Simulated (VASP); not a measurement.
# GaHgP2 (P-3m1) in VASP: a series of runs, part 2 of 2

VASP 6.6.1. Earlier steps stand in the parts before.

## Step 3: Single point, PBE

This run uses another cell than the first one, of 19.28 Å³/atom.

Contents of INCAR:

```
PREC = Accurate
ENCUT = 500
EDIFF = 1E-6
ISMEAR = 0
SIGMA = 0.1
LREAL = F
LASPH = T
NELM = 120
ALGO = Normal
ISIF = 2
LWAVE = F
LCHARG = F
GGA = PE
NBANDS = 26
GGA_COMPAT = F
```

Contents of KPOINTS:

```
Automatic mesh
0
Gamma
  6 6 4
```

Contents of POSCAR:

```
GaHgP2
1.0
    3.6104958182      0.0000000000      0.0000000000
   -1.8052479091      3.1267810988      0.0000000000
    0.0000000000      0.0000000000      6.8317217568
Ga Hg P
1 1 2
Direct
    0.0000000000      0.0000000000      0.0000000000
    0.0000000000      0.0000000000      0.5000000000
    0.3333333333      0.6666666667      0.2132861993
    0.6666666667      0.3333333333      0.7867138007
```

Potentials or basis: VASP PAW PBE potentials, release 64 (Ga_d, Hg, P).

The run is started by

```console
$ cat potpaw_PBE.64/Ga_d/POTCAR potpaw_PBE.64/Hg/POTCAR potpaw_PBE.64/P/POTCAR > POTCAR
$ mpirun -np 1 vasp_std > vasp.out
```

OUTCAR:

```text
PREC = Accurate
   ENCUT = 500
   EDIFF = 1E-6
   ISMEAR = 0
   LREAL = F
   LASPH = T
   NELM = 120
   ISIF = 2
   GGA = PE

 ion  position               nearest neighbor table
   1  0.000  0.000  0.000-   3 2.54   4 2.54   3 2.54   4 2.54   4 2.54   3 2.54
   2  0.000  0.000  0.500-   3 2.86   4 2.86   3 2.86   4 2.86   4 2.86   3 2.86
   3  0.333  0.667  0.213-   1 2.54   1 2.54   1 2.54   2 2.86   2 2.86   2 2.86
   4  0.667  0.333  0.787-   1 2.54   1 2.54   1 2.54   2 2.86   2 2.86   2 2.86

  LATTYP: Found a hexagonal cell.
 ALAT       =     3.6104958182
 C/A-ratio  =     1.8921838165

  Lattice vectors:

 A1 = (   3.6104958182,   0.0000000000,   0.0000000000)
 A2 = (  -1.8052479091,   3.1267810988,   0.0000000000)
 A3 = (   0.0000000000,   0.0000000000,   6.8317217568)

Analysis of symmetry for initial positions (statically):
=====================================================================
 Subroutine PRICEL returns:
 Original cell was already a primitive cell.

 Routine SETGRP: Setting up the symmetry group for a
 hexagonal supercell.

 Subroutine GETGRP returns: Found 12 space group operations
 (whereof 12 operations were pure point group operations)
 out of a pool of 24 trial point group operations.

The static configuration has the point symmetry D_3d.

Analysis of symmetry for dynamics (positions and initial velocities):
=====================================================================
 Subroutine PRICEL returns:
 Original cell was already a primitive cell.

 Routine SETGRP: Setting up the symmetry group for a
 hexagonal supercell.

 Subroutine GETGRP returns: Found 12 space group operations
 (whereof 12 operations were pure point group operations)
 out of a pool of 24 trial point group operations.

The dynamic configuration has the point symmetry D_3d.

 Subroutine INISYM returns: Found 12 space group operations
 (whereof 12 operations are pure point group operations),
 and found     1 'primitive' translations

----------------------------------------------------------------------------------------

                                     Primitive cell

  volume of cell :      77.1249

  direct lattice vectors                    reciprocal lattice vectors
     3.610495818  0.000000000  0.000000000     0.276970270  0.159908860  0.000000000
    -1.805247909  3.126781099  0.000000000     0.000000000  0.319817719  0.000000000
     0.000000000  0.000000000  6.831721757     0.000000000  0.000000000  0.146375985

  length of vectors
     3.610495818  3.610495818  6.831721757     0.319817719  0.319817719  0.146375985

  position of ions in fractional coordinates (direct lattice)
     0.000000000  0.000000000  0.000000000
     0.000000000  0.000000000  0.500000000
     0.333333333  0.666666667  0.213286199
     0.666666667  0.333333333  0.786713801

  ion indices of the primitive-cell ions
   primitive index   ion index
                 1           1
                 2           2
                 3           3
                 4           4

----------------------------------------------------------------------------------------

 KPOINTS: Automatic mesh

Automatic generation of k-mesh.
 Grid dimensions read from file:
 generate k-points for:    6    6    4

 Generating k-lattice:

  Cartesian coordinates                     Fractional coordinates (reciprocal lattice)
     0.046161712  0.026651477  0.000000000     0.166666667  0.000000000  0.000000000
     0.000000000  0.053302953  0.000000000     0.000000000  0.166666667  0.000000000
     0.000000000  0.000000000  0.036593996     0.000000000  0.000000000  0.250000000

  Length of vectors
     0.053302953  0.053302953  0.036593996

  Shift w.r.t. Gamma in fractional coordinates (k-lattice)
     0.000000000  0.000000000  0.000000000

 Subroutine IBZKPT returns following result:
 ===========================================

 Found     24 irreducible k-points:

 Following reciprocal coordinates:
            Coordinates               Weight
  0.000000  0.000000  0.000000      1.000000
  0.166667  0.000000  0.000000      6.000000
  0.333333  0.000000  0.000000      6.000000
  0.500000 -0.000000  0.000000      3.000000
  0.166667  0.166667  0.000000      6.000000
  0.333333  0.166667  0.000000     12.000000
[... 16 lines left out ...]
  0.333333  0.166667  0.500000     12.000000
  0.333333  0.333333  0.500000      2.000000
   k-points           NKPTS =     24   k-points in BZ     NKDIM =     24   number of bands    NBANDS=     26
   number of dos      NEDOS =    301   number of ions     NIONS =      4
   total plane-waves  NPLWV =  39200
   dimension x,y,z NGX =    28 NGY =   28 NGZ =   50
   dimension x,y,z NGXF=    56 NGYF=   56 NGZF=  100
   ions per type =               1   1   2
   NGX,Y,Z   is equivalent  to a cutoff of  12.89, 12.89, 12.17 a.u.
   NGXF,Y,Z  is equivalent  to a cutoff of  25.79, 25.79, 24.33 a.u.
 SYSTEM =  unknown system
   PREC   = accura    normal or accurate (medium, high low for compatibility)
   ISTART =      0    job   : 0-new  1-cont  2-samecut
   ICHARG =      2    charge: 1-file 2-atom 10-const
   ISPIN  =      1    spin polarized calculation?
   LNONCOLLINEAR =      F non collinear calculations
   LSORBIT =      F    spin-orbit coupling
   LASPH  =      T    aspherical Exc in radial PAW
   ENCUT  =  500.0 eV  36.75 Ry    6.06 a.u.   6.58  6.58 12.46*2*pi/ulx,y,z
   NELM   =    120;   NELMIN=  2; NELMDL= -5     # of ELM steps
   EDIFF  = 0.1E-05   stopping-criterion for ELM
   LREAL  =      F    real-space projection
   EDIFFG = 0.1E-04   stopping-criterion for IOM
   NSW    =      0    number of steps for IOM
   IBRION =     -1    ionic relax: 0-MD 1-quasi-New 2-CG
   NFREE  =      0    steps in history (QN), initial steepest desc. (CG)
   ISIF   =      2    stress and relaxation
   ISYM   =      2    0-nonsym 1-usesym 2-fastsym
   POTIM  = 0.5000    time-step for ionic-motion
   TEBEG  =    0.0;   TEEND  =   0.0 temperature during run
   PSTRESS=    0.0 pullay stress
   NELECT =      35.0000    total number of electrons
   NUPDOWN=      -1.0000    fix difference up-down
   EMIN   =  10.00;   EMAX   =-10.00  energy-range for DOS
   EFERMI =   0.00;   METHOD = LEGACY
   ISMEAR =     0;   SIGMA  =   0.10  broadening in eV -4-tet -1-fermi 0-gaus
   EFERMI_NEDOS =   21; number of points for ismear=-14 and -15
   IALGO  =     38    algorithm
   IMIX   =      4    mixing-type and parameters
     AMIX     =   0.40;   BMIX     =  1.00
     AMIX_MAG =   1.60;   BMIX_MAG =  1.00
  volume/ion in A,a.u.               =      19.28       130.12
  Fermi-wavevector in a.u.,A,eV,Ry     =   1.258054  2.377378 21.533945  1.582700
  Thomas-Fermi vector in A             =   2.391683
   LORBIT       =      0    0 simple, 1 ext, 2 COOP (PROOUT), +10 PAW based schemes
   GGA     = PE    functional components
   LHFCALC =     F    Hartree Fock is set to
   AEXX    =    0.0000 exact exchange contribution
   IVDW    =     0    specifies the selected vdW correction
   LEPSILON=     F    determine dielectric tensor
   LRPA    =     F    only Hartree local field effects (RPA)
 non-spin polarized calculation
 Gauss-broadening in eV      SIGMA  =   0.10
  energy-cutoff  :      500.00
  volume of cell :       77.12
 maximum number of plane-waves:      2004
 NGX is ok and might be reduce to    28

 number of electron      35.0000001 magnetization

 Free energy of the ion-electron system (eV)
  ---------------------------------------------------
  ext. energy  EPLUGINS =         0.00000000
  ---------------------------------------------------
  free energy    TOTEN  =       -12.70015455 eV

  energy without entropy =      -12.69426956  energy(sigma->0) =      -12.69721205

 E-fermi :   4.9066     XC(G=0): -10.6954

 val. band max:        4.8734422807   @ k =   0.1667   0.1667   0.0000
 cond. band min:       5.0574314417   @ k =   0.3333   0.0000   0.5000
 fundamental gap:      0.1839891609
 Fermi energy:         4.9065781472

 k-point     1 :       0.0000    0.0000    0.0000
  band No.  band energies     occupation
      1      -9.5551      2.00000
      2      -9.5551      2.00000
      3      -9.5157      2.00000
      4      -9.4777      2.00000
      5      -9.4777      2.00000
      6      -7.6831      2.00000
[... 685 lines left out ...]
     25      14.0694      0.00000
     26      14.0694      0.00000

------------------------ aborting loop because EDIFF is reached ----------------------------------------

  FORCE on cell =-STRESS in cart. coord.  units (eV):
  Direction    XX          YY          ZZ          XY          YZ          ZX
  --------------------------------------------------------------------------------------
  -------------------------------------------------------------------------------------
  Total        0.1218634      0.1218634     -0.0086749      0.0000000      0.0000000      0.0000000
  in kB        2.5315673      2.5315673     -0.1802115      0.0000000      0.0000000      0.0000000
  external PRESSURE =       1.6276410 kB  Pullay stress =       0.0000000 kB

 VOLUME and BASIS-vectors are now :
 -----------------------------------------------------------------------------
  energy-cutoff  :      500.00
  volume of cell :       77.12
      direct lattice vectors                 reciprocal lattice vectors
     3.610495818  0.000000000  0.000000000     0.276970270  0.159908860  0.000000000
    -1.805247909  3.126781099  0.000000000     0.000000000  0.319817719  0.000000000
     0.000000000  0.000000000  6.831721757     0.000000000  0.000000000  0.146375985

 POSITION                                       TOTAL-FORCE (eV/Angst)
 -----------------------------------------------------------------------------------
      0.00000      0.00000      0.00000        -0.000000      0.000000      0.000000
      0.00000      0.00000      3.41586        -0.000000      0.000000      0.000000
     -0.00000      2.08452      1.45711         0.000000      0.000000     -0.028258
      1.80525      1.04226      5.37461        -0.000000     -0.000000      0.028258
 -----------------------------------------------------------------------------------
    total drift:                               -0.000000      0.000000      0.000000

  FREE ENERGIE OF THE ION-ELECTRON SYSTEM (eV)
  ---------------------------------------------------
  free  energy   TOTEN  =       -12.7001545472 eV

  energy  without entropy=      -12.6942695599  energy(sigma->0) =      -12.69721205
```

OSZICAR:

```text
N       E                     dE             d eps       ncg     rms          rms(c)
DAV:   1     0.257941362030E+03    0.25794E+03   -0.15873E+04  1312   0.167E+03
DAV:   2     0.112845539191E+02   -0.24666E+03   -0.23337E+03  1330   0.427E+02
DAV:   3    -0.128823155367E+02   -0.24167E+02   -0.23553E+02  1524   0.107E+02
DAV:   4    -0.135298295387E+02   -0.64751E+00   -0.64501E+00  1456   0.177E+01
DAV:   5    -0.135426180012E+02   -0.12788E-01   -0.12782E-01  1590   0.243E+00    0.697E+00
DAV:   6    -0.126998426241E+02    0.84278E+00   -0.16078E+00  1514   0.155E+01    0.661E+00
DAV:   7    -0.127080791298E+02   -0.82365E-02   -0.42398E-01  1434   0.389E+00    0.357E+00
DAV:   8    -0.127020151387E+02    0.60640E-02   -0.40984E-02  1420   0.190E+00    0.473E-01
DAV:   9    -0.127000902365E+02    0.19249E-02   -0.63078E-03  1530   0.946E-01    0.101E-01
DAV:  10    -0.127001410373E+02   -0.50801E-04   -0.11151E-03  1382   0.191E-01    0.598E-02
DAV:  11    -0.127001488621E+02   -0.78248E-05   -0.88952E-05  1768   0.780E-02    0.370E-02
DAV:  12    -0.127001546648E+02   -0.58027E-05   -0.12548E-05  1386   0.191E-02    0.936E-03
DAV:  13    -0.127001545472E+02    0.11760E-06   -0.11436E-06   910   0.840E-03
   1 F= -.12700155E+02 E0= -.12697212E+02  d E =-.588499E-02
```

Wall time 30 s (1 thread of Intel Xeon (Emerald Rapids), shared host); peak memory 0.21 GiB.

What came out:

- Free energy: -12.7002 eV
- Pressure: 0.2 GPa
- Largest force: 0.028 eV/Å
- Band gap on the k mesh: zero (an odd number of electrons rules out a gap without spin polarisation)

Forces on the atoms (eV/Å):
```
Ga   0.000  0.000  0.000
Hg   0.000  0.000  0.000
P    0.000  0.000 -0.028
P    0.000  0.000  0.028
```

Stress tensor (GPa, compression positive):
```
 0.25  0.00  0.00
 0.00  0.25  0.00
 0.00  0.00 -0.02
```

Levels at points of the mesh, in eV from the Fermi level:
```csv
k point,band 13,band 14,band 15,band 16,band 17,band 18,band 19,band 20,band 21,band 22
"(0.00, 0.00, 0.00)",-6.34,-0.82,0.40,0.40,0.43,1.00,1.00,4.12,5.36,5.36
"(0.50, 0.00, 0.00)",-4.93,-4.61,-3.28,-2.97,-1.79,0.82,1.65,2.83,3.27,4.78
"(0.00, 0.00, 0.50)",-4.76,-4.27,0.66,0.66,0.77,0.77,3.57,3.62,5.08,5.43
"(0.50, 0.00, 0.50)",-6.01,-4.75,-1.35,-1.29,-0.83,-0.14,-0.05,0.31,3.72,4.96
```

Caveat: spin-orbit coupling is left out, which moves the levels of the heavy elements; an odd number of electrons without spin polarisation forces a metal; a magnetic or distorted state may lie lower.

## Step 4: Single point, PBE

Contents of INCAR:

```
PREC     = Accurate       # precision mode
ENCUT    = 500            # plane-wave cutoff, eV
EDIFF    = 1E-6           # SCF threshold, eV
ISMEAR   = 0              # smearing method
SIGMA    = 0.1            # smearing width, eV
LREAL    = F              # projectors in reciprocal space
LASPH    = T              # aspherical terms in the spheres
NELM     = 120            # most SCF steps
ALGO     = Normal         # electronic algorithm
ISIF     = 2              # what is computed and relaxed
LWAVE    = F              # write WAVECAR
LCHARG   = T              # write CHGCAR
GGA      = PE             # functional
LELF     = T              # ELF
LVHAR    = T            
NBANDS   = 26             # bands
GGA_COMPAT= F
```

KPOINTS is that of step 3.

Contents of POSCAR:

```
GaHgP2
1.0
    3.7387523800      0.0000000000      0.0000000000
   -1.8693761900      3.2378545400      0.0000000000
    0.0000000000      0.0000000000      5.7950661800
Ga Hg P
1 1 2
Direct
    0.0000000000      0.0000000000      0.0000000000
    0.0000000000      0.0000000000      0.5000000000
    0.3333333300      0.6666666700      0.2500000000
    0.6666666700      0.3333333300      0.7500000000
```

The run is started by

```console
$ cat potpaw_PBE.64/Ga_d/POTCAR potpaw_PBE.64/Hg/POTCAR potpaw_PBE.64/P/POTCAR > POTCAR
$ mpirun -np 1 vasp_std > vasp.out
```

Wall time 70 s (1 thread of Intel Xeon 8481C, shared host); peak memory 0.2 GiB.

It converged, with:

- Free energy: -11.9963 eV
- Pressure: 12.6 GPa
- Largest force: 1.339 eV/Å
- Band gap on the k mesh: zero (an odd number of electrons rules out a gap without spin polarisation)

Forces in eV/Å, atoms in the order of the input:
```
Ga   0.000  0.000  0.000
Hg   0.000  0.000  0.000
P    0.000  0.000 -1.339
P    0.000  0.000  1.339
```

Stress tensor (GPa, compression positive):
```
 9.70  0.00  0.00
 0.00  9.70  0.00
 0.00  0.00 18.45
```

Levels at points of the mesh, in eV from the Fermi level:
| k point | band 15 | band 16 | band 17 | band 18 | band 19 | band 20 |
| --- | --- | --- | --- | --- | --- | --- |
| (0.00, 0.00, 0.00) | -0.79 | 0.14 | 0.60 | 0.60 | 0.92 | 2.43 |
| (0.50, 0.00, 0.00) | -4.09 | -3.22 | -3.02 | 0.93 | 1.76 | 2.71 |
| (0.00, 0.00, 0.50) | -0.45 | -0.45 | 0.47 | 0.47 | 2.42 | 3.24 |
| (0.50, 0.00, 0.50) | -1.82 | -1.68 | -1.33 | -0.47 | 0.45 | 1.52 |

Caveat: the stress differs along the axes, from 10 to 18 GPa; spin-orbit coupling is left out, which moves the levels of the heavy elements; an odd number of electrons without spin polarisation forces a metal; a magnetic or distorted state may lie lower.

## Step 5: Overview

```tsv
task	cell	gap on the mesh (eV)	pressure (GPa)	largest force (eV/Å)
relaxation of cell and atoms	relaxed from a = 3.739, b = 3.739, c = 5.795 Å, angles 90.0, 90.0, 120.0°, 4 atoms, atomic positions A	none	-0.1	0.03
single point	a = 3.610, b = 3.610, c = 6.832 Å, angles 90.0, 90.0, 120.0°, 4 atoms, atomic positions B	none	0.2	0.03
single point	a = 3.739, b = 3.739, c = 5.795 Å, angles 90.0, 90.0, 120.0°, 4 atoms, atomic positions A	none	12.6	1.34
```

Alike in all rows: level PBE; potentials or basis VASP PAW PBE potentials, release 64 (Ga_d, Hg, P); no spin polarisation; k mesh 6 × 6 × 4; cutoff (eV) 500; smearing gaussian 0.1 eV.

Caveats: spin-orbit coupling is left out, which moves the levels of the heavy elements; an odd number of electrons without spin polarisation forces a metal; a magnetic or distorted state may lie lower; a cell axis changed by over 15 % at a fixed basis, so the end point is rough (at least some runs); the stress differs along the axes, from 10 to 18 GPa (at least some runs).

Absolute energies hang on the potentials; compare differences alone.

The gap in the log of VASP goes by the Fermi energy; the results here count the filled bands.